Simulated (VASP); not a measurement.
# Ru (P6_3/mmc) in VASP: notebook, part 2 of 2

VASP 6.6.1. Earlier steps stand in the parts before.

## (4) Single point, r2SCAN, collinear spin, ferromagnetic start (14.63 Å³/atom)

This run uses another cell than the first one, of 14.63 Å³/atom.

POSCAR

```
Ru
1.0
    2.7613361840      0.0000000000      0.0000000000
   -1.3806680920      2.3913872837      0.0000000000
    0.0000000000      0.0000000000      8.8605113134
Ru
4
Direct
    1.0000000000      0.0000000000      0.0000000000
    1.0000000000      0.0000000000      0.5000000000
    0.3333333333      0.6666666667      0.2500000000
    0.6666666667      0.3333333333      0.7500000000
```

INCAR.step1

```
SYSTEM = Ru
PREC = Accurate ; ENCUT = 520
ISMEAR = -1 ; SIGMA = 0.05
LREAL = .FALSE. ; LASPH = .TRUE.
NELM = 150 ; ISPIN = 2
MAGMOM = 1 1 1 1 ; LMAXMIX = 4
NBANDS = 40 ; GGA = PE
ALGO = Normal ; EDIFF = 1E-4
LWAVE = .TRUE. ; LCHARG = .FALSE.
KPAR = 4
```

INCAR.step2

```
SYSTEM = Ru
PREC = Accurate ; ENCUT = 520
EDIFF = 1E-6 ; ISMEAR = -1
SIGMA = 0.05 ; LREAL = .FALSE.
LASPH = .TRUE. ; NELM = 150
ALGO = Normal ; ISIF = 2
LWAVE = .FALSE. ; LCHARG = .TRUE.
ISPIN = 2 ; MAGMOM = 1 1 1 1
LORBIT = 11 ; LMAXMIX = 4
METAGGA = R2SCAN ; LMIXTAU = .TRUE.
LVHAR = .TRUE. ; NBANDS = 40
ISTART = 1 ; KPAR = 4
```

KPOINTS

```
regular mesh
0
G
  18 18 5
  0 0 0
```

Potentials or basis: VASP PAW PBE potentials, release 64 (Ru_pv).

Command:

```console
> cat potpaw_PBE.64/Ru_pv/POTCAR > POTCAR
> cp INCAR.step1 INCAR
> mpirun -np 4 vasp_std > vasp.out
> cp INCAR.step2 INCAR
> mpirun -np 4 vasp_std > vasp.out
```

OUTCAR:

```text
SYSTEM = Ru
   PREC = Accurate
   ENCUT = 520
   EDIFF = 1E-6
   ISMEAR = -1
   LREAL = .FALSE.
   LASPH = .TRUE.
   NELM = 150
   ISIF = 2
   ISPIN = 2
   LORBIT = 11
   METAGGA = R2SCAN
   ISTART = 1

 ion  position               nearest neighbor table
   1  0.000  0.000  0.000-   3 2.73   4 2.73   3 2.73   4 2.73   4 2.73   3 2.73
   2  0.000  0.000  0.500-   3 2.73   4 2.73   3 2.73   4 2.73   4 2.73   3 2.73
   3  0.333  0.667  0.250-   1 2.73   2 2.73   1 2.73   2 2.73   1 2.73   2 2.73
   4  0.667  0.333  0.750-   1 2.73   2 2.73   1 2.73   2 2.73   1 2.73   2 2.73

  LATTYP: Found a hexagonal cell.
 ALAT       =     2.7613361840
 C/A-ratio  =     3.2087767381

  Lattice vectors:

 A1 = (   2.7613361840,   0.0000000000,   0.0000000000)
 A2 = (  -1.3806680920,   2.3913872837,   0.0000000000)
 A3 = (   0.0000000000,   0.0000000000,   8.8605113134)

Analysis of symmetry for initial positions (statically):
=====================================================================
 Subroutine PRICEL returns:
 Original cell was already a primitive cell.

 Routine SETGRP: Setting up the symmetry group for a
 hexagonal supercell.

 Subroutine GETGRP returns: Found 24 space group operations
 (whereof 12 operations were pure point group operations)
 out of a pool of 24 trial point group operations.

The static configuration has the point symmetry D_3d.
 The point group associated with its full space group is D_6h.

Analysis of symmetry for dynamics (positions and initial velocities):
=====================================================================
 Subroutine PRICEL returns:
 Original cell was already a primitive cell.

 Routine SETGRP: Setting up the symmetry group for a
 hexagonal supercell.

 Subroutine GETGRP returns: Found 24 space group operations
 (whereof 12 operations were pure point group operations)
 out of a pool of 24 trial point group operations.

The dynamic configuration has the point symmetry D_3d.
 The point group associated with its full space group is D_6h.

Analysis of structural, dynamic, and magnetic symmetry:
=====================================================================
 Subroutine PRICEL returns:
[... 167 lines left out ...]
 Fermi energy:        11.3678994584

 spin component 1

 k-point     1 :       0.0000    0.0000    0.0000
  band No.  band energies     occupation
      1     -33.3602      1.00000
      2     -32.9283      1.00000
      3     -32.8768      1.00000
      4     -32.5836      1.00000
      5     -32.5836      1.00000
      6     -32.5291      1.00000
[... 1021 lines left out ...]
     39      19.8443      0.00000
     40      19.8444      0.00000

 [... further k-points ...]

 spin component 2

 k-point     1 :       0.0000    0.0000    0.0000
  band No.  band energies     occupation
      1     -33.3602      1.00000
      2     -32.9283      1.00000
      3     -32.8768      1.00000
      4     -32.5836      1.00000
      5     -32.5836      1.00000
      6     -32.5291      1.00000
[... 1021 lines left out ...]
     39      19.8444      0.00000
     40      19.8444      0.00000

 [... further k-points ...]

------------------------ aborting loop because EDIFF is reached ----------------------------------------

  FORCE on cell =-STRESS in cart. coord.  units (eV):
  Direction    XX          YY          ZZ          XY          YZ          ZX
  --------------------------------------------------------------------------------------
  -------------------------------------------------------------------------------------
  Total       -7.4912837     -7.4912837     -7.3286982      0.0000000      0.0000000     -0.0000000
  in kB     -205.1345651   -205.1345651   -200.6824700      0.0000000      0.0000000     -0.0000000
  external PRESSURE =    -203.6505334 kB  Pullay stress =       0.0000000 kB

 VOLUME and BASIS-vectors are now :
 -----------------------------------------------------------------------------
  energy-cutoff  :      520.00
  volume of cell :       58.51
      direct lattice vectors                 reciprocal lattice vectors
     2.761336184  0.000000000  0.000000000     0.362143518  0.209083658  0.000000000
    -1.380668092  2.391387284  0.000000000     0.000000000  0.418167315  0.000000000
     0.000000000  0.000000000  8.860511313     0.000000000  0.000000000  0.112860304

 POSITION                                       TOTAL-FORCE (eV/Angst)
 -----------------------------------------------------------------------------------
      0.00000      0.00000      0.00000         0.000000      0.000000      0.000000
      0.00000      0.00000      4.43026         0.000000      0.000000      0.000000
     -0.00000      1.59426      2.21513        -0.000000     -0.000000      0.000000
      1.38067      0.79713      6.64538         0.000000      0.000000     -0.000000
 -----------------------------------------------------------------------------------
    total drift:                               -0.000000      0.000000      0.000000

  FREE ENERGIE OF THE ION-ELECTRON SYSTEM (eV)
  ---------------------------------------------------
  free  energy   TOTEN  =      -101.1072537957 eV

  energy  without entropy=     -101.0720236633  energy(sigma->0) =     -101.08963873

 total charge

# of ion       s       p       d       tot
------------------------------------------
    1        0.384   6.268   5.878  12.530
    2        0.384   6.268   5.878  12.530
    3        0.384   6.268   5.883  12.535
    4        0.384   6.268   5.883  12.535
--------------------------------------------------
tot          1.537  25.071  23.522  50.130

 magnetization (x)

# of ion       s       p       d       tot
------------------------------------------
    1       -0.000  -0.000  -0.000  -0.000
    2       -0.000  -0.000  -0.000  -0.000
    3        0.000   0.000   0.000   0.000
    4        0.000   0.000   0.000   0.000
--------------------------------------------------
tot         -0.000   0.000   0.000   0.000
```

OUTCAR.step1:

```text
SYSTEM = Ru
   PREC = Accurate
   ENCUT = 520
   ISMEAR = -1
   LREAL = .FALSE.
   LASPH = .TRUE.
   NELM = 150
[... 2316 lines left out ...]
      0.00000      0.00000      4.43026         0.000000      0.000000      0.000000
     -0.00000      1.59426      2.21513         0.000000     -0.000000      0.000000
      1.38067      0.79713      6.64538        -0.000000      0.000000     -0.000000
 -----------------------------------------------------------------------------------
    total drift:                               -0.000000      0.000000      0.000000

  FREE ENERGIE OF THE ION-ELECTRON SYSTEM (eV)
  ---------------------------------------------------
  free  energy   TOTEN  =       -36.4734884374 eV

  energy  without entropy=      -36.4365059438  energy(sigma->0) =      -36.45499719
```

OSZICAR.step1:

```text
N       E                     dE             d eps       ncg     rms          rms(c)
DAV:   1     0.667547339144E+03    0.66755E+03   -0.32893E+04 17792   0.153E+03
DAV:   2    -0.204544922732E+02   -0.68800E+03   -0.66480E+03 18376   0.489E+02
DAV:   3    -0.386535414116E+02   -0.18199E+02   -0.17899E+02 20672   0.885E+01
DAV:   4    -0.388395233087E+02   -0.18598E+00   -0.18580E+00 22520   0.817E+00
DAV:   5    -0.388427067439E+02   -0.31834E-02   -0.31794E-02 20720   0.960E-01    0.222E+01
DAV:   6    -0.363291760771E+02    0.25135E+01   -0.70044E+00 20560   0.180E+01    0.583E+00
DAV:   7    -0.364341477453E+02   -0.10497E+00   -0.84008E-01 20376   0.547E+00    0.376E+00
DAV:   8    -0.364649316761E+02   -0.30784E-01   -0.33889E-01 20032   0.502E+00    0.217E+00
DAV:   9    -0.364539246720E+02    0.11007E-01   -0.19047E-01 20064   0.350E+00    0.130E+00
DAV:  10    -0.364718804397E+02   -0.17956E-01   -0.36039E-02 20232   0.152E+00    0.207E-01
DAV:  11    -0.364734988721E+02   -0.16184E-02   -0.25594E-03 20376   0.365E-01    0.784E-02
DAV:  12    -0.364734884374E+02    0.10435E-04   -0.52643E-05 12792   0.505E-02
   1 F= -.36473488E+02 E0= -.36454997E+02  d E =-.369825E-01  mag=     0.0061
```

It took 17 min on 4 MPI ranks of Oxide Virtual Turin-like, shared host; peak memory 0.46 GiB.

What came out:

```yaml
Free_energy: -101.1073 eV
Pressure: -20.4 GPa
Band_gap_on_the_k_mesh: zero (filled and empty bands overlap)
Net_moment: 0.00 μB per cell
Valence_electrons_inside_the_program's_atomic_spheres: Ru 12.53, 12.54 (each value once)
```

Levels at points of the mesh, in eV from the Fermi level:
Spin up:
```csv
k point,band 26,band 27,band 28,band 29,band 30,band 31
"(0.00, 0.00, 0.00)",-1.97,-1.97,-0.75,-0.75,-0.07,-0.07
"(0.50, 0.00, 0.00)",1.46,1.47,1.54,1.62,1.62,1.80
```
Spin down:
```csv
k point,band 26,band 27,band 28,band 29,band 30,band 31
"(0.00, 0.00, 0.00)",-1.97,-1.97,-0.75,-0.75,-0.07,-0.07
"(0.50, 0.00, 0.00)",1.46,1.47,1.54,1.62,1.62,1.80
```

Caveat: the cell stands under tension; the PAW data sets were made with another functional, which shifts forces and pressure a little.

## (5) The runs side by side

```csv
potentials or basis,spin,cell,k mesh,cutoff (eV),smearing,gap on the mesh (eV),pressure (GPa),moment (μB)
"VASP PAW PBE potentials, release 64 (Ru_sv)",off,"a = 2.727, b = 2.727, c = 8.754 Å, angles 90.0, 90.0, 120.0°, 4 atoms",15 × 15 × 4,620,fermi-dirac 0.1 eV,none,-11.9,-
"VASP PAW PBE potentials, release 64 (Ru_pv)","collinear, ferromagnetic start","a = 2.691, b = 2.691, c = 8.636 Å, angles 90.0, 90.0, 120.0°, 4 atoms",18 × 18 × 5,520,fermi-dirac 0.05 eV,none,1.4,0.00
"VASP PAW PBE potentials, release 64 (Ru_pv)","collinear, ferromagnetic start","a = 2.761, b = 2.761, c = 8.861 Å, angles 90.0, 90.0, 120.0°, 4 atoms",18 × 18 × 5,520,fermi-dirac 0.05 eV,none,-20.4,0.00
```

Alike in all rows: task single point; level r2SCAN.

Caveats: the PAW data sets were made with another functional, which shifts forces and pressure a little; the cell stands under tension (at least some runs); an empty level that is flat over the whole mesh can mark a ghost state of the potentials, or a narrow d or f band (at least some runs).

Absolute energies hang on the potentials; compare differences alone.
